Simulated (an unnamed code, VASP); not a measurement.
# HfZrSe4: VASP beside the unnamed code

Contents of INCAR:

```
ALGO = Normal
EDIFF = 1E-6
EDIFFG = -0.01
ENCUT = 600
GGA = PE
IBRION = 2
ISIF = 3
ISMEAR = 0
KPAR = 2
LASPH = T
LCHARG = F
LREAL = F
LWAVE = F
NELM = 60
NSW = 100
PREC = Accurate
SIGMA = 0.02
```

Contents of KPOINTS:

```
k-points
0
Gamma
  8 8 8
```

POSCAR

```
HfZrSe4
1.0
   -2.8464624413      2.8464624413      6.6832197511
    2.8464624413     -2.8464624413      6.6832197511
    2.8464624413      2.8464624413     -6.6832197511
Zr Hf Se
1 1 4
Direct
    0.5000000000      0.5000000000      0.0000000000
    0.0000000000      0.0000000000      0.0000000000
    0.1317879127      0.1317879127      0.4959810695
    0.8682120873      0.3641931568      0.0000000000
    0.3641931568      0.8682120873      0.0000000000
    0.6358068432      0.6358068432      0.5040189305
```

Input for the unnamed code:

```yaml
crystal:
  lattice:
    - [-2.8464624413, 2.8464624413, 6.6832197511]
    - [2.8464624413, -2.8464624413, 6.6832197511]
    - [2.8464624413, 2.8464624413, -6.6832197511]
  atoms:
    - { symbol: Zr, position: [0.5, 0.5, 0.0] }
    - { symbol: Hf, position: [0.0, 0.0, 0.0] }
    - { symbol: Se, position: [0.1317879127, 0.1317879127, 0.4959810695] }
    - { symbol: Se, position: [0.8682120873, 0.3641931568, 0.0] }
    - { symbol: Se, position: [0.3641931568, 0.8682120873, 0.0] }
    - { symbol: Se, position: [0.6358068432, 0.6358068432, 0.5040189305] }
basis:
  ecutwfc: 420
kpoints:
  mp_grid: { grid: [8, 8, 8] }
hamiltonian:
  xc: pbe
scf:
  occupations: { method: gaussian, width: 0.02 }
output:
  forces: true
  stress: true
  eigenvalues: true
  write_density: true
  write_potential: true
  elf: true
  volumetric_format: npy
relax:
  adjacent_minimum: "off"
  f_tol: 0.01
  max_steps: 80
  cell: { stress_tol: 0.05 }
```

Change from the starting cell: species swapped into the NaClO4 type (I-42m, No. 121).

Alike in both runs: task relaxation of cell and atoms; functional PBE; k mesh 8 × 8 × 8; occupations gaussian, width 0.02 eV; no spin polarisation.

|  | VASP | unnamed code |
| --- | --- | --- |
| version | VASP 6.6.1 | unnamed code |
| potentials or method | VASP PAW PBE potentials, release 64 (Zr_sv, Hf_pv, Se) | scalar-relativistic, plane waves, PAW |
| plane-wave cutoff (eV) | 600 | 420 |
| valence electrons in the cell | 46 | 102 |

The unnamed code gave:

* gap on the k mesh at the Fermi level, each at its own relaxed structure (eV): 1.59
* relaxed volume (Å³/atom): 36.67
* relaxed length of the cell vector where the two differ most in proportion (Å): 7.886

Q: Which values does VASP return?

A: gap on the k mesh at the Fermi level, each at its own relaxed structure (eV): 1.58; relaxed volume (Å³/atom): 36.13; relaxed length of the cell vector where the two differ most in proportion (Å): 7.806.

VASP's potentials hold 46 valence electrons a cell and the unnamed code's 102, so a difference there can come from the potentials and not from the codes.

Spin-orbit coupling is off throughout.

Cost of the runs:

|  | VASP | unnamed code |
| --- | --- | --- |
| wall time | not given | 18 min |
| run on | 2 cores (one MPI rank each) | 1 thread |
| processor | Intel Xeon 6975P-C (Granite Rapids) | Intel Xeon at 2.5 GHz (Skylake/Cascade Lake) |
| launch command | `mpirun -np 2 vasp_std > vasp.out` | `dft run input.yaml --threads 1 --pin off --max-ram 2560MiB --backend cpu --events-out ev --progress --plain --runs-dir out` |

Each run was timed once on a shared host, so it is rough. The unnamed code's time covers its whole relaxation, of 7 steps. The unnamed code was a development build. These times show the scale of the cost.
